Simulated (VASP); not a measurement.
# InP (R3m) in VASP: further runs

InP is run at these levels: PBEsol; tasks: single point.

Program: VASP 6.6.1. These are calculated values, not measurements. Logs are shortened: lines on timing, memory, paths and dates and some standing lists are left out, and cuts for length are marked.

## (1) The cell of the first run

It takes space group R3m (No. 160, trigonal). The conventional cell has a = 4.167 Å, b = 4.167 Å, c = 10.131 Å, α = 90.00°, β = 90.00°, γ = 120.00°. Within 3.4 Å of In (site symmetry 3m) lie 4 P at 2.54 to 2.55 Å. Within 3.4 Å of P (site symmetry 3m) lie 4 In at 2.54 to 2.55 Å.

## (2) Single point, PBEsol (equal xy, yz and zx engineering shears of -0.5 %)

INCAR

```
  ALGO = Normal
  EDIFF = 1E-6
  ENCUT = 500
  GGA = PS
  GGA_COMPAT = F
  ISIF = 2
  ISMEAR = 0
  LASPH = T
  LCHARG = F
  LREAL = F
  LWAVE = F
  NBANDS = 16
  NELM = 120
  PREC = Accurate
  SIGMA = 0.01
```

KPOINTS

```
k-points
0
Gamma
  6 6 6
```

POSCAR

```
InP
1.0
   -0.0146961962      2.9318911510      2.9318911510
    2.9318911510     -0.0146961962      2.9318911510
    2.9318911510      2.9318911510     -0.0146961962
In P
1 1
Direct
    0.0004401224      0.0004401224      0.0004401224
    0.7495598776      0.7495598776      0.7495598776
```

Potentials or basis: VASP PAW PBE potentials, release 64 (In_d, P).

The run is started by

```
$ cat potpaw_PBE.64/In_d/POTCAR potpaw_PBE.64/P/POTCAR > POTCAR
$ mpirun -np 1 vasp_std > vasp.out
```

OUTCAR:

```text
EDIFF = 1E-6
   ENCUT = 500
   GGA = PS
   ISIF = 2
   ISMEAR = 0
   LASPH = T
   LREAL = F
   NELM = 120
   PREC = Accurate

 ion  position               nearest neighbor table
   1  0.000  0.000  0.000-   2 2.54   2 2.55   2 2.55   2 2.55
   2  0.750  0.750  0.750-   1 2.54   1 2.55   1 2.55   1 2.55

  LATTYP: Found a trigonal (rhomboedric) cell.
 ALAT       =     4.1463462736
 COS(alpha) =     0.4949812504

  Lattice vectors:

 A1 = (  -0.0146961962,   2.9318911510,   2.9318911510)
 A2 = (   2.9318911510,  -0.0146961962,   2.9318911510)
 A3 = (   2.9318911510,   2.9318911510,  -0.0146961962)

Analysis of symmetry for initial positions (statically):
=====================================================================
 Subroutine PRICEL returns:
 Original cell was already a primitive cell.

 Routine SETGRP: Setting up the symmetry group for a
 trigonal (rhombohedral) supercell.

 Subroutine GETGRP returns: Found  6 space group operations
 (whereof  6 operations were pure point group operations)
 out of a pool of 12 trial point group operations.

The static configuration has the point symmetry C_3v.

Analysis of symmetry for dynamics (positions and initial velocities):
=====================================================================
 Subroutine PRICEL returns:
 Original cell was already a primitive cell.

 Routine SETGRP: Setting up the symmetry group for a
 trigonal (rhombohedral) supercell.

 Subroutine GETGRP returns: Found  6 space group operations
 (whereof  6 operations were pure point group operations)
 out of a pool of 12 trial point group operations.

The dynamic configuration has the point symmetry C_3v.

 Subroutine INISYM returns: Found  6 space group operations
 (whereof  6 operations are pure point group operations),
 and found     1 'primitive' translations

----------------------------------------------------------------------------------------

                                     Primitive cell

  volume of cell :      50.7840

  direct lattice vectors                    reciprocal lattice vectors
    -0.014696196  2.931891151  2.931891151    -0.169261474  0.170114177  0.170114177
     2.931891151 -0.014696196  2.931891151     0.170114177 -0.169261474  0.170114177
     2.931891151  2.931891151 -0.014696196     0.170114177  0.170114177 -0.169261474

  length of vectors
     4.146346274  4.146346274  4.146346274     0.294154913  0.294154913  0.294154913

  position of ions in fractional coordinates (direct lattice)
     0.000440122  0.000440122  0.000440122
     0.749559878  0.749559878  0.749559878

  ion indices of the primitive-cell ions
   primitive index   ion index
                 1           1
                 2           2

----------------------------------------------------------------------------------------

 KPOINTS: k-points

Automatic generation of k-mesh.
 Grid dimensions read from file:
 generate k-points for:    6    6    6

 Generating k-lattice:

  Cartesian coordinates                     Fractional coordinates (reciprocal lattice)
    -0.028210246  0.028352363  0.028352363     0.166666667  0.000000000  0.000000000
     0.028352363 -0.028210246  0.028352363     0.000000000  0.166666667  0.000000000
     0.028352363  0.028352363 -0.028210246     0.000000000  0.000000000  0.166666667

  Length of vectors
     0.049025819  0.049025819  0.049025819

  Shift w.r.t. Gamma in fractional coordinates (k-lattice)
     0.000000000  0.000000000  0.000000000

 Subroutine IBZKPT returns following result:
 ===========================================

 Found     32 irreducible k-points:

 Following reciprocal coordinates:
            Coordinates               Weight
  0.000000  0.000000  0.000000      1.000000
  0.166667 -0.000000 -0.000000      6.000000
  0.333333  0.000000 -0.000000      6.000000
  0.500000  0.000000  0.000000      3.000000
  0.166667  0.166667 -0.000000      6.000000
  0.333333  0.166667 -0.000000     12.000000
[... 16 lines left out ...]
  0.500000  0.500000  0.166667      6.000000
 -0.333333  0.500000  0.166667     12.000000
 [... further k-points ...]
   k-points           NKPTS =     32   k-points in BZ     NKDIM =     32   number of bands    NBANDS=     16
   number of dos      NEDOS =    301   number of ions     NIONS =      2
   total plane-waves  NPLWV =  27000
   dimension x,y,z NGX =    30 NGY =   30 NGZ =   30
   dimension x,y,z NGXF=    60 NGYF=   60 NGZF=   60
   ions per type =               1   1
   NGX,Y,Z   is equivalent  to a cutoff of  12.03, 12.03, 12.03 a.u.
   NGXF,Y,Z  is equivalent  to a cutoff of  24.06, 24.06, 24.06 a.u.
 SYSTEM =  unknown system
   PREC   = accura    normal or accurate (medium, high low for compatibility)
   ISTART =      0    job   : 0-new  1-cont  2-samecut
   ICHARG =      2    charge: 1-file 2-atom 10-const
   ISPIN  =      1    spin polarized calculation?
   LNONCOLLINEAR =      F non collinear calculations
   LSORBIT =      F    spin-orbit coupling
   LASPH  =      T    aspherical Exc in radial PAW
   ENCUT  =  500.0 eV  36.75 Ry    6.06 a.u.   7.56  7.56  7.56*2*pi/ulx,y,z
   NELM   =    120;   NELMIN=  2; NELMDL= -5     # of ELM steps
   EDIFF  = 0.1E-05   stopping-criterion for ELM
   LREAL  =      F    real-space projection
   EDIFFG = 0.1E-04   stopping-criterion for IOM
   NSW    =      0    number of steps for IOM
   IBRION =     -1    ionic relax: 0-MD 1-quasi-New 2-CG
   NFREE  =      0    steps in history (QN), initial steepest desc. (CG)
   ISIF   =      2    stress and relaxation
   ISYM   =      2    0-nonsym 1-usesym 2-fastsym
   POTIM  = 0.5000    time-step for ionic-motion
   TEBEG  =    0.0;   TEEND  =   0.0 temperature during run
   PSTRESS=    0.0 pullay stress
   NELECT =      18.0000    total number of electrons
   NUPDOWN=      -1.0000    fix difference up-down
   EMIN   =  10.00;   EMAX   =-10.00  energy-range for DOS
   EFERMI =   0.00;   METHOD = LEGACY
   ISMEAR =     0;   SIGMA  =   0.01  broadening in eV -4-tet -1-fermi 0-gaus
   EFERMI_NEDOS =   21; number of points for ismear=-14 and -15
   IALGO  =     38    algorithm
   IMIX   =      4    mixing-type and parameters
     AMIX     =   0.40;   BMIX     =  1.00
     AMIX_MAG =   1.60;   BMIX_MAG =  1.00
  volume/ion in A,a.u.               =      25.39       171.35
  Fermi-wavevector in a.u.,A,eV,Ry     =   1.158573  2.189386 18.262987  1.342292
  Thomas-Fermi vector in A             =   2.295174
   LORBIT       =      0    0 simple, 1 ext, 2 COOP (PROOUT), +10 PAW based schemes
   GGA     = PS    functional components
   LHFCALC =     F    Hartree Fock is set to
   AEXX    =    0.0000 exact exchange contribution
   IVDW    =     0    specifies the selected vdW correction
   LEPSILON=     F    determine dielectric tensor
   LRPA    =     F    only Hartree local field effects (RPA)
 non-spin polarized calculation
 Gauss-broadening in eV      SIGMA  =   0.01
  energy-cutoff  :      500.00
  volume of cell :       50.78
 maximum number of plane-waves:      1308
   NGX = 15   NGY = 15   NGZ = 15

 number of electron      18.0000004 magnetization

 Free energy of the ion-electron system (eV)
  ---------------------------------------------------
  ext. energy  EPLUGINS =         0.00000000
  ---------------------------------------------------
  free energy    TOTEN  =        -9.14246335 eV

  energy without entropy =       -9.14246335  energy(sigma->0) =       -9.14246335

 E-fermi :   5.1226     XC(G=0):  -9.4375

 val. band max:        5.0338343688   @ k =   0.0000   0.0000   0.0000
 cond. band min:       5.5645467197   @ k =   0.0000   0.0000   0.0000
 fundamental gap:      0.5307123509
 Fermi energy:         5.1226325726

 k-point     1 :       0.0000    0.0000    0.0000
  band No.  band energies     occupation
      1      -9.1381      2.00000
      2      -9.1378      2.00000
      3      -9.1378      2.00000
      4      -8.9881      2.00000
      5      -8.9881      2.00000
      6      -6.4864      2.00000
[... 8 lines left out ...]
     15      14.4133      0.00000
     16      14.4133      0.00000

 k-point     2 :       0.1667   -0.0000   -0.0000
  band No.  band energies     occupation
      1      -9.1690      2.00000
      2      -9.1259      2.00000
      3      -9.1257      2.00000
      4      -8.9879      2.00000
      5      -8.9875      2.00000
      6      -6.1759      2.00000
[... 8 lines left out ...]
     15      13.5747      0.00000
     16      14.2592      0.00000

 k-point     3 :       0.3333    0.0000   -0.0000
  band No.  band energies     occupation
      1      -9.2267      2.00000
      2      -9.1065      2.00000
      3      -9.1064      2.00000
      4      -8.9820      2.00000
      5      -8.9808      2.00000
      6      -5.3733      2.00000
[... 8 lines left out ...]
     15      13.9775      0.00000
     16      14.0774      0.00000

 k-point     4 :       0.5000    0.0000    0.0000
  band No.  band energies     occupation
      1      -9.2538      2.00000
      2      -9.1000      2.00000
      3      -9.0999      2.00000
      4      -8.9758      2.00000
      5      -8.9742      2.00000
      6      -4.7735      2.00000
[... 8 lines left out ...]
     15      15.5192      0.00000
     16      15.6384      0.00000
[... 324 lines left out ...]
 k-point    22 :      -0.1667    0.3333    0.1667
  band No.  band energies     occupation
      1      -9.2671      2.00000
      2      -9.0847      2.00000
      3      -9.0661      2.00000
      4      -9.0075      2.00000
      5      -8.9704      2.00000
      6      -4.7463      2.00000
[... 8 lines left out ...]
     15      15.9448      0.00000
     16      16.6285      0.00000

 k-point    23 :       0.5000    0.5000    0.1667
  band No.  band energies     occupation
      1      -9.2983      2.00000
      2      -9.0592      2.00000
      3      -9.0481      2.00000
      4      -9.0227      2.00000
      5      -8.9611      2.00000
      6      -4.3246      2.00000
[... 8 lines left out ...]
     15      15.8571      0.00000
     16      16.9661      0.00000

 k-point    24 :      -0.3333    0.5000    0.1667
  band No.  band energies     occupation
      1      -9.2965      2.00000
      2      -9.0669      2.00000
      3      -9.0429      2.00000
      4      -9.0163      2.00000
      5      -8.9666      2.00000
      6      -4.0508      2.00000
[... 8 lines left out ...]
     15      16.1992      0.00000
     16      16.8934      0.00000

 [... further k-points ...]

------------------------ aborting loop because EDIFF is reached ----------------------------------------

  FORCE on cell =-STRESS in cart. coord.  units (eV):
  Direction    XX          YY          ZZ          XY          YZ          ZX
  --------------------------------------------------------------------------------------
  -------------------------------------------------------------------------------------
  Total       -0.0082426     -0.0082426     -0.0082426      0.0672078      0.0672078      0.0672078
  in kB       -0.2600458     -0.2600458     -0.2600458      2.1203298      2.1203298      2.1203298
  external PRESSURE =      -0.2600458 kB  Pullay stress =       0.0000000 kB

 VOLUME and BASIS-vectors are now :
 -----------------------------------------------------------------------------
  energy-cutoff  :      500.00
  volume of cell :       50.78
      direct lattice vectors                 reciprocal lattice vectors
    -0.014696196  2.931891151  2.931891151    -0.169261474  0.170114177  0.170114177
     2.931891151 -0.014696196  2.931891151     0.170114177 -0.169261474  0.170114177
     2.931891151  2.931891151 -0.014696196     0.170114177  0.170114177 -0.169261474

 POSITION                                       TOTAL-FORCE (eV/Angst)
 -----------------------------------------------------------------------------------
      0.00257      0.00257      0.00257        -0.001171     -0.001171     -0.001171
      4.38424      4.38424      4.38424         0.001171      0.001171      0.001171
 -----------------------------------------------------------------------------------
    total drift:                               -0.000143     -0.000143     -0.000143

  FREE ENERGIE OF THE ION-ELECTRON SYSTEM (eV)
  ---------------------------------------------------
  free  energy   TOTEN  =        -9.1424633502 eV

  energy  without entropy=       -9.1424633502  energy(sigma->0) =       -9.14246335
```

Run time: 9.7 s. Hardware: 1 thread of Intel Xeon 6975P-C (Granite Rapids), shared host; peak memory 0.17 GiB.

Results:

```
Free energy            : -9.1425 eV
Pressure               : 0.0 GPa
Band gap on the k mesh : 0.53 eV
```

Forces on the atoms (eV/Å):
```
In  -0.001 -0.001 -0.001
P    0.001  0.001  0.001
```

Stress tensor (GPa, compression positive):
```
-0.03  0.21  0.21
 0.21 -0.03  0.21
 0.21  0.21 -0.03
```

Caveat: the cell differs from its parent crystal (equal xy, yz and zx engineering shears of -0.5 %); the PAW data sets were made with another functional, which shifts forces and pressure a little; spin-orbit coupling is left out, which moves the levels of the heavy elements.

## (3) Single point, PBEsol (equal xy, yz and zx engineering shears of +0.5 %)

INCAR

```
PREC = Accurate
ENCUT = 500
EDIFF = 1E-6
ISMEAR = 0
SIGMA = 0.01
LREAL = F
LASPH = T
NELM = 120
ALGO = Normal
ISIF = 2
LWAVE = F
LCHARG = F
GGA = PS
NBANDS = 16
GGA_COMPAT = F
```

KPOINTS

```
regular mesh
0
Gamma
  6 6 6
```

POSCAR

```
InP
1.0
    0.0146961962      2.9465873473      2.9465873473
    2.9465873473      0.0146961962      2.9465873473
    2.9465873473      2.9465873473      0.0146961962
In P
1 1
Direct
   -0.0004349972     -0.0004349972     -0.0004349972
    0.7504349972      0.7504349972      0.7504349972
```

Potentials or basis: VASP PAW PBE potentials, release 64 (In_d, P).

The run is started by

```
$ cat potpaw_PBE.64/In_d/POTCAR potpaw_PBE.64/P/POTCAR > POTCAR
$ mpirun -np 1 vasp_std > vasp.out
```

OUTCAR:

```text
PREC = Accurate
   ENCUT = 500
   EDIFF = 1E-6
   ISMEAR = 0
   LREAL = F
   LASPH = T
   NELM = 120
   ISIF = 2
   GGA = PS

 ion  position               nearest neighbor table
   1  1.000  1.000  1.000-   2 2.54   2 2.54   2 2.54   2 2.55
   2  0.750  0.750  0.750-   1 2.54   1 2.54   1 2.54   1 2.55

  LATTYP: Found a trigonal (rhomboedric) cell.
 ALAT       =     4.1671297039
 COS(alpha) =     0.5049812503

  Lattice vectors:

 A1 = (   0.0146961962,   2.9465873473,   2.9465873473)
 A2 = (   2.9465873473,   0.0146961962,   2.9465873473)
 A3 = (   2.9465873473,   2.9465873473,   0.0146961962)

Analysis of symmetry for initial positions (statically):
=====================================================================
 Subroutine PRICEL returns:
 Original cell was already a primitive cell.

 Routine SETGRP: Setting up the symmetry group for a
 trigonal (rhombohedral) supercell.

 Subroutine GETGRP returns: Found  6 space group operations
 (whereof  6 operations were pure point group operations)
 out of a pool of 12 trial point group operations.

The static configuration has the point symmetry C_3v.

Analysis of symmetry for dynamics (positions and initial velocities):
=====================================================================
 Subroutine PRICEL returns:
 Original cell was already a primitive cell.

 Routine SETGRP: Setting up the symmetry group for a
 trigonal (rhombohedral) supercell.

 Subroutine GETGRP returns: Found  6 space group operations
 (whereof  6 operations were pure point group operations)
 out of a pool of 12 trial point group operations.

The dynamic configuration has the point symmetry C_3v.

 Subroutine INISYM returns: Found  6 space group operations
 (whereof  6 operations are pure point group operations),
 and found     1 'primitive' translations

----------------------------------------------------------------------------------------

[... 111 lines left out ...]
     AMIX     =   0.40;   BMIX     =  1.00
     AMIX_MAG =   1.60;   BMIX_MAG =  1.00
  volume/ion in A,a.u.               =      25.39       171.35
  Fermi-wavevector in a.u.,A,eV,Ry     =   1.158573  2.189386 18.262986  1.342292
  Thomas-Fermi vector in A             =   2.295174
   LORBIT       =      0    0 simple, 1 ext, 2 COOP (PROOUT), +10 PAW based schemes
   GGA     = PS    functional components
   LHFCALC =     F    Hartree Fock is set to
   AEXX    =    0.0000 exact exchange contribution
   IVDW    =     0    specifies the selected vdW correction
   LEPSILON=     F    determine dielectric tensor
   LRPA    =     F    only Hartree local field effects (RPA)
 non-spin polarized calculation
 Gauss-broadening in eV      SIGMA  =   0.01
  energy-cutoff  :      500.00
  volume of cell :       50.78
 maximum number of plane-waves:      1306
   NGX = 15   NGY = 15   NGZ = 15

 number of electron      18.0000004 magnetization

 Free energy of the ion-electron system (eV)
  ---------------------------------------------------
  ext. energy  EPLUGINS =         0.00000000
  ---------------------------------------------------
  free energy    TOTEN  =        -9.14246029 eV

  energy without entropy =       -9.14246029  energy(sigma->0) =       -9.14246029

 E-fermi :   5.0597     XC(G=0):  -9.4375

 val. band max:        5.0182663636   @ k =   0.0000   0.0000   0.0000
 cond. band min:       5.5644588629   @ k =   0.0000   0.0000   0.0000
 fundamental gap:      0.5461924993
 Fermi energy:         5.0596522981

 k-point     1 :       0.0000    0.0000    0.0000
  band No.  band energies     occupation
      1      -9.1380      2.00000
      2      -9.1380      2.00000
      3      -9.1377      2.00000
      4      -8.9881      2.00000
      5      -8.9881      2.00000
      6      -6.4864      2.00000
[... 433 lines left out ...]
      3      -9.0429      2.00000
      4      -9.0163      2.00000
      5      -8.9666      2.00000
      6      -4.0508      2.00000
[... 8 lines left out ...]
     15      16.1991      0.00000
     16      16.8944      0.00000

 [... further k-points ...]

------------------------ aborting loop because EDIFF is reached ----------------------------------------

  FORCE on cell =-STRESS in cart. coord.  units (eV):
  Direction    XX          YY          ZZ          XY          YZ          ZX
  --------------------------------------------------------------------------------------
  -------------------------------------------------------------------------------------
  Total       -0.0081720     -0.0081720     -0.0081720     -0.0675201     -0.0675201     -0.0675201
  in kB       -0.2578158     -0.2578158     -0.2578158     -2.1301838     -2.1301838     -2.1301838
  external PRESSURE =      -0.2578158 kB  Pullay stress =       0.0000000 kB

 VOLUME and BASIS-vectors are now :
 -----------------------------------------------------------------------------
  energy-cutoff  :      500.00
  volume of cell :       50.78
      direct lattice vectors                 reciprocal lattice vectors
     0.014696196  2.946587347  2.946587347    -0.170962616  0.170114166  0.170114166
     2.946587347  0.014696196  2.946587347     0.170114166 -0.170962616  0.170114166
     2.946587347  2.946587347  0.014696196     0.170114166  0.170114166 -0.170962616

 POSITION                                       TOTAL-FORCE (eV/Angst)
 -----------------------------------------------------------------------------------
      5.90530      5.90530      5.90530         0.001540      0.001540      0.001540
      4.43347      4.43347      4.43347        -0.001540     -0.001540     -0.001540
 -----------------------------------------------------------------------------------
    total drift:                                0.000035      0.000035      0.000035

  FREE ENERGIE OF THE ION-ELECTRON SYSTEM (eV)
  ---------------------------------------------------
  free  energy   TOTEN  =        -9.1424602927 eV

  energy  without entropy=       -9.1424602927  energy(sigma->0) =       -9.14246029
```

Wall time 9.5 s (1 thread of Intel Xeon 6975P-C (Granite Rapids), shared host); peak memory 0.17 GiB.

What came out:

```yaml
Free_energy: -9.1425 eV
Pressure: 0.0 GPa
Band_gap_on_the_k_mesh: 0.55 eV
```

Forces in eV/Å, atoms in the order of the input:
```
In   0.002  0.002  0.002
P   -0.002 -0.002 -0.002
```

Stress tensor (GPa, compression positive):
```
-0.03 -0.21 -0.21
-0.21 -0.03 -0.21
-0.21 -0.21 -0.03
```

Caveat: the cell differs from its parent crystal (equal xy, yz and zx engineering shears of +0.5 %); the PAW data sets were made with another functional, which shifts forces and pressure a little; spin-orbit coupling is left out, which moves the levels of the heavy elements.
